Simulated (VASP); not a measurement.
# In2SiS (P-6m2) in VASP: relaxation of cell and atoms with PBE

Aim: the relaxation of cell and atoms of In2SiS with PBE.

All numbers are computed with VASP 6.6.1; they aren't measurements. Logs are shortened: lines on timing, memory, paths and dates and some standing lists are left out, and cuts for length are marked.

### Step 1. The cell of the first run

It takes space group P-6m2 (No. 187, hexagonal). Conventional cell: a = 4.149 Å, b = 4.149 Å, c = 6.159 Å, α = 90.00°, β = 90.00°, γ = 120.00°. Within 3.7 Å of In (site symmetry 3m) lie 3 Si at 2.82 Å and 3 S at 2.87 Å and 2 In at 2.99 to 3.17 Å. Within 3.7 Å of Si (site symmetry -6m2) lie 6 In at 2.82 Å. Within 4.2 Å of S (site symmetry -6m2) lie 6 In at 2.87 Å and 6 Si at 3.90 Å and 6 S at 4.15 Å.

The cell was generated, and may not be a known phase.

### Step 2. Relaxation of cell and atoms, PBE

The input, INCAR:

```
PREC = Accurate
ENCUT = 500
EDIFF = 1E-7
ISMEAR = 0
SIGMA = 0.15
LREAL = False
LASPH = True
NELM = 120
ALGO = Normal
ISIF = 3
LWAVE = False
LCHARG = False
GGA = PE
IBRION = 2
NSW = 36
EDIFFG = -0.08
GGA_COMPAT = False
NELMIN = 4
```

The input, KPOINTS:

```
Automatic mesh
0
Gamma
  4 4 3
```

The input, POSCAR:

```
In2SiS
1.0
    4.1488577300      0.0000000000      0.0000000000
   -2.0744288700      3.5930161900      0.0000000000
    0.0000000000      0.0000000000      6.1593574100
In Si S
2 1 1
Direct
    0.0000000000      0.0000000000      0.2427304100
    0.0000000000      0.0000000000      0.7572695900
    0.6666666700      0.3333333300      0.0000000000
    0.3333333300      0.6666666700      0.5000000000
```

Potentials or basis: VASP PAW PBE potentials, release 64 (In_d, Si, S).

Started as:

```bash
> cat potpaw_PBE.64/In_d/POTCAR potpaw_PBE.64/Si/POTCAR potpaw_PBE.64/S/POTCAR > POTCAR
> mpirun -np 1 vasp_std > vasp.out
```

OUTCAR:

```text
PREC = Accurate
   ENCUT = 500
   EDIFF = 1E-7
   ISMEAR = 0
   LREAL = False
   LASPH = True
   NELM = 120
   ISIF = 3
   GGA = PE
   IBRION = 2
   NSW = 36
   EDIFFG = -0.08
   NELMIN = 4

 ion  position               nearest neighbor table
   1  0.000  0.000  0.243-   3 2.82   3 2.82   3 2.82   4 2.87   4 2.87   4 2.87   2 2.99   2 3.17

   2  0.000  0.000  0.757-   3 2.82   3 2.82   3 2.82   4 2.87   4 2.87   4 2.87   1 2.99   1 3.17

   3  0.667  0.333  0.000-   1 2.82   2 2.82   1 2.82   2 2.82   1 2.82   2 2.82
   4  0.333  0.667  0.500-   1 2.87   2 2.87   1 2.87   2 2.87   1 2.87   2 2.87

  LATTYP: Found a hexagonal cell.
 ALAT       =     4.1488577300
 C/A-ratio  =     1.4845911359

  Lattice vectors:

 A1 = (   4.1488577300,   0.0000000000,   0.0000000000)
 A2 = (  -2.0744288700,   3.5930161900,   0.0000000000)
 A3 = (   0.0000000000,   0.0000000000,   6.1593574100)

Analysis of symmetry for initial positions (statically):
=====================================================================
 Subroutine PRICEL returns:
 Original cell was already a primitive cell.

 Routine SETGRP: Setting up the symmetry group for a
 hexagonal supercell.

 Subroutine GETGRP returns: Found 12 space group operations
 (whereof 12 operations were pure point group operations)
 out of a pool of 24 trial point group operations.

The static configuration has the point symmetry D_3h.

Analysis of symmetry for dynamics (positions and initial velocities):
=====================================================================
 Subroutine PRICEL returns:
 Original cell was already a primitive cell.

 Routine SETGRP: Setting up the symmetry group for a
 hexagonal supercell.

 Subroutine GETGRP returns: Found 12 space group operations
 (whereof 12 operations were pure point group operations)
 out of a pool of 24 trial point group operations.

The dynamic configuration has the point symmetry D_3h.

 Subroutine INISYM returns: Found 12 space group operations
 (whereof 12 operations are pure point group operations),
 and found     1 'primitive' translations

----------------------------------------------------------------------------------------

                                     Primitive cell

  volume of cell :      91.8170

  direct lattice vectors                    reciprocal lattice vectors
     4.148857730  0.000000000  0.000000000     0.241030198  0.139158850  0.000000000
    -2.074428870  3.593016190  0.000000000     0.000000000  0.278317699  0.000000000
     0.000000000  0.000000000  6.159357410     0.000000000  0.000000000  0.162354599

  length of vectors
     4.148857730  4.148857732  6.159357410     0.278317700  0.278317699  0.162354599

  position of ions in fractional coordinates (direct lattice)
     0.000000000  0.000000000  0.242730410
     0.000000000  0.000000000  0.757269590
     0.666666670  0.333333330  0.000000000
     0.333333330  0.666666670  0.500000000

  ion indices of the primitive-cell ions
   primitive index   ion index
                 1           1
                 2           2
                 3           3
                 4           4

----------------------------------------------------------------------------------------

 KPOINTS: Automatic mesh

Automatic generation of k-mesh.
 Grid dimensions read from file:
 generate k-points for:    4    4    3

 Generating k-lattice:

  Cartesian coordinates                     Fractional coordinates (reciprocal lattice)
     0.060257549  0.034789713  0.000000000     0.250000000 -0.000000000  0.000000000
     0.000000000  0.069579425  0.000000000     0.000000000  0.250000000  0.000000000
     0.000000000  0.000000000  0.054118200     0.000000000  0.000000000  0.333333333

  Length of vectors
     0.069579425  0.069579425  0.054118200

  Shift w.r.t. Gamma in fractional coordinates (k-lattice)
     0.000000000  0.000000000  0.000000000

 Subroutine IBZKPT returns following result:
 ===========================================

 Found      8 irreducible k-points:

 Following reciprocal coordinates:
            Coordinates               Weight
  0.000000  0.000000  0.000000      1.000000
  0.250000  0.000000  0.000000      6.000000
  0.500000  0.000000  0.000000      3.000000
  0.250000  0.250000  0.000000      6.000000
  0.000000  0.000000  0.333333      2.000000
  0.250000  0.000000  0.333333     12.000000
  0.500000  0.000000  0.333333      6.000000
  0.250000  0.250000  0.333333     12.000000
   k-points           NKPTS =      8   k-points in BZ     NKDIM =      8   number of bands    NBANDS=     22
   number of dos      NEDOS =    301   number of ions     NIONS =      4
   total plane-waves  NPLWV =  43200
   dimension x,y,z NGX =    30 NGY =   30 NGZ =   48
   dimension x,y,z NGXF=    60 NGYF=   60 NGZF=   96
   ions per type =               2   1   1
   NGX,Y,Z   is equivalent  to a cutoff of  12.02, 12.02, 12.96 a.u.
   NGXF,Y,Z  is equivalent  to a cutoff of  24.04, 24.04, 25.91 a.u.
 SYSTEM =  unknown system
   PREC   = accura    normal or accurate (medium, high low for compatibility)
   ISTART =      0    job   : 0-new  1-cont  2-samecut
   ICHARG =      2    charge: 1-file 2-atom 10-const
   ISPIN  =      1    spin polarized calculation?
   LNONCOLLINEAR =      F non collinear calculations
   LSORBIT =      F    spin-orbit coupling
   LASPH  =      T    aspherical Exc in radial PAW
   ENCUT  =  500.0 eV  36.75 Ry    6.06 a.u.   7.56  7.56 11.23*2*pi/ulx,y,z
   NELM   =    120;   NELMIN=  4; NELMDL= -5     # of ELM steps
   EDIFF  = 0.1E-06   stopping-criterion for ELM
   LREAL  =      F    real-space projection
   EDIFFG = -.8E-01   stopping-criterion for IOM
   NSW    =     36    number of steps for IOM
   IBRION =      2    ionic relax: 0-MD 1-quasi-New 2-CG
   NFREE  =      1    steps in history (QN), initial steepest desc. (CG)
   ISIF   =      3    stress and relaxation
   ISYM   =      2    0-nonsym 1-usesym 2-fastsym
   POTIM  = 0.5000    time-step for ionic-motion
   TEBEG  =    0.0;   TEEND  =   0.0 temperature during run
   PSTRESS=    0.0 pullay stress
   NELECT =      36.0000    total number of electrons
   NUPDOWN=      -1.0000    fix difference up-down
   EMIN   =  10.00;   EMAX   =-10.00  energy-range for DOS
   EFERMI =   0.00;   METHOD = LEGACY
   ISMEAR =     0;   SIGMA  =   0.15  broadening in eV -4-tet -1-fermi 0-gaus
   EFERMI_NEDOS =   21; number of points for ismear=-14 and -15
   IALGO  =     38    algorithm
   IMIX   =      4    mixing-type and parameters
     AMIX     =   0.40;   BMIX     =  1.00
     AMIX_MAG =   1.60;   BMIX_MAG =  1.00
  volume/ion in A,a.u.               =      22.95       154.90
  Fermi-wavevector in a.u.,A,eV,Ry     =   1.198215  2.264297 19.534134  1.435718
  Thomas-Fermi vector in A             =   2.334109
   LORBIT       =      0    0 simple, 1 ext, 2 COOP (PROOUT), +10 PAW based schemes
   GGA     = PE    functional components
   LHFCALC =     F    Hartree Fock is set to
   AEXX    =    0.0000 exact exchange contribution
   IVDW    =     0    specifies the selected vdW correction
   LEPSILON=     F    determine dielectric tensor
   LRPA    =     F    only Hartree local field effects (RPA)
 conjugate gradient relaxation of ions
 non-spin polarized calculation
 Gauss-broadening in eV      SIGMA  =   0.15
  energy-cutoff  :      500.00
  volume of cell :       91.82
 maximum number of plane-waves:      2369
   NGX = 15   NGY = 15   NGZ = 23

--------------------------------------- Ionic step        1  -------------------------------------------

 number of electron      36.0000001 magnetization

 Free energy of the ion-electron system (eV)
  ---------------------------------------------------
  ext. energy  EPLUGINS =         0.00000000
  ---------------------------------------------------
  free energy    TOTEN  =       -13.96447760 eV

  energy without entropy =      -13.95442371  energy(sigma->0) =      -13.95945066

------------------------ aborting loop because EDIFF is reached ----------------------------------------

  FORCE on cell =-STRESS in cart. coord.  units (eV):
  Direction    XX          YY          ZZ          XY          YZ          ZX
  --------------------------------------------------------------------------------------
  -------------------------------------------------------------------------------------
  Total       -1.7589181     -1.7589181      6.0604886      0.0000000     -0.0000000      0.0000000
  in kB      -30.6925576    -30.6925576    105.7535844      0.0000000     -0.0000000      0.0000000
  external PRESSURE =      14.7894898 kB  Pullay stress =       0.0000000 kB
[... 95 lines left out ...]
  FREE ENERGIE OF THE ION-ELECTRON SYSTEM (eV)
  ---------------------------------------------------
  free  energy   TOTEN  =       -14.4054509395 eV

  energy  without entropy=      -14.3595837111  energy(sigma->0) =      -14.38251733

 E-fermi :   6.1461     XC(G=0):  -9.7344

 val. band max:        6.0909316204   @ k =   0.5000   0.0000   0.0000
 cond. band min:       6.2709147236   @ k =   0.2500   0.0000   0.3333
 fundamental gap:      0.1799831031
 Fermi energy:         6.1460814752

 k-point     1 :       0.0000    0.0000    0.0000
  band No.  band energies     occupation
      1      -8.5765      2.00000
      2      -8.5124      2.00000
      3      -8.5124      2.00000
      4      -8.4682      2.00000
      5      -8.4682      2.00000
      6      -8.4543      2.00000
[... 174 lines left out ...]
      6      -8.4510      2.00000
[... 14 lines left out ...]
     21       8.7386      0.00000
     22       9.6720      0.00000

[... ionic steps 4 to 7 ...]

--------------------------------------- Ionic step        8  -------------------------------------------

 number of electron      35.9999973 magnetization

------------------------ aborting loop because EDIFF is reached ----------------------------------------

  FORCE on cell =-STRESS in cart. coord.  units (eV):
  Direction    XX          YY          ZZ          XY          YZ          ZX
  --------------------------------------------------------------------------------------
  -------------------------------------------------------------------------------------
  Total        0.1930786      0.1930786     -0.2746338     -0.0000000      0.0000000     -0.0000000
  in kB        3.4184813      3.4184813     -4.8624259     -0.0000000      0.0000000     -0.0000000
  external PRESSURE =       0.6581789 kB  Pullay stress =       0.0000000 kB
[... 61 lines left out ...]
  energy  without entropy=      -14.5276817512  energy(sigma->0) =      -14.53297017

--------------------------------------- Ionic step       10  -------------------------------------------

 number of electron      36.0000006 magnetization

 Free energy of the ion-electron system (eV)
  ---------------------------------------------------
  ext. energy  EPLUGINS =         0.00000000
  ---------------------------------------------------
  free energy    TOTEN  =       -14.53912872 eV

  energy without entropy =      -14.52856150  energy(sigma->0) =      -14.53384511

 E-fermi :   7.1408     XC(G=0): -10.0571

 val. band max:        6.8553198658   @ k =   0.2500   0.2500   0.3333
 cond. band min:       7.1517269886   @ k =   0.5000   0.0000   0.0000
 fundamental gap:      0.2964071228
 Fermi energy:         7.1407831141

 k-point     1 :       0.0000    0.0000    0.0000
  band No.  band energies     occupation
      1      -7.8197      2.00000
      2      -7.7544      2.00000
      3      -7.7544      2.00000
      4      -7.7149      2.00000
      5      -7.7149      2.00000
      6      -7.6853      2.00000
[... 220 lines left out ...]
  FREE ENERGIE OF THE ION-ELECTRON SYSTEM (eV)
  ---------------------------------------------------
  free  energy   TOTEN  =       -14.5391287245 eV

  energy  without entropy=      -14.5285614990  energy(sigma->0) =      -14.53384511

 reached required accuracy - stopping structural energy minimisation
```

Run time: 4.4 min. Hardware: 1 thread of Intel Xeon 8481C, shared host; peak memory 0.21 GiB.

Results:

```
Free energy                           : -14.5391 eV
Relaxed volume                        : 22.62 Å³/atom
Relaxed cell                          : a = 3.818 Å, b = 3.818 Å, c = 7.167 Å, α = 90.00°, β = 90.00°, γ = 120.00°
Space group after relaxing (to 0.1 Å) : P-6m2 (No. 187)
Energy gained by relaxing             : 143.7 meV/atom
Ionic steps                           : 10
Pressure after relaxing               : 0.2 GPa
Largest force after relaxing          : 0.009 eV/Å
Band gap on the k mesh                : zero (bands 18 and 19 overlap by 2.70 eV)
```

Forces in eV/Å, atoms in the order of the input:
```
In   0.000  0.000  0.009
In   0.000  0.000 -0.009
Si   0.000  0.000  0.000
S    0.000  0.000  0.000
```

The path:
```csv
step,energy change (eV),largest force (eV/Å),pressure (GPa),volume (Å³)
1,0.0000,0.0853,1.48,91.82
2,-0.3442,0.0821,-1.17,94.39
3,-0.4410,0.2188,-2.18,95.83
4,-0.4171,0.5747,-4.05,98.13
5,-0.4702,0.4002,-2.79,96.63
6,-0.4740,0.4461,-3.00,96.88
7,-0.5638,0.3170,0.28,90.13
8,-0.5642,0.3271,0.07,90.49
9,-0.5738,0.1027,0.15,90.47
10,-0.5747,0.0085,0.19,90.47
```

Final structure:
```cif
data_structure
_symmetry_space_group_name_H-M 'P 1'
_symmetry_Int_Tables_number 1
_cell_length_a 3.8178
_cell_length_b 3.8178
_cell_length_c 7.1668
_cell_angle_alpha 90.000
_cell_angle_beta 90.000
_cell_angle_gamma 120.000
_cell_volume 90.47
loop_
_atom_site_label
_atom_site_type_symbol
_atom_site_fract_x
_atom_site_fract_y
_atom_site_fract_z
_atom_site_occupancy
In1 In 0.00000 0.00000 0.24855 1
In2 In 0.00000 0.00000 0.75145 1
Si1 Si 0.66667 0.33333 0.00000 1
S1 S 0.33333 0.66667 0.50000 1
```

Caveat: the k points lie up to 0.48 Å⁻¹ apart in the final cell, too coarse for converged energies and pressures of a metal; a cell axis changed by over 15 % at a fixed basis, so the end point is rough; spin-orbit coupling is left out, which moves the levels of the heavy elements.

The gap in the log of VASP goes by the Fermi energy; the results here count the filled bands.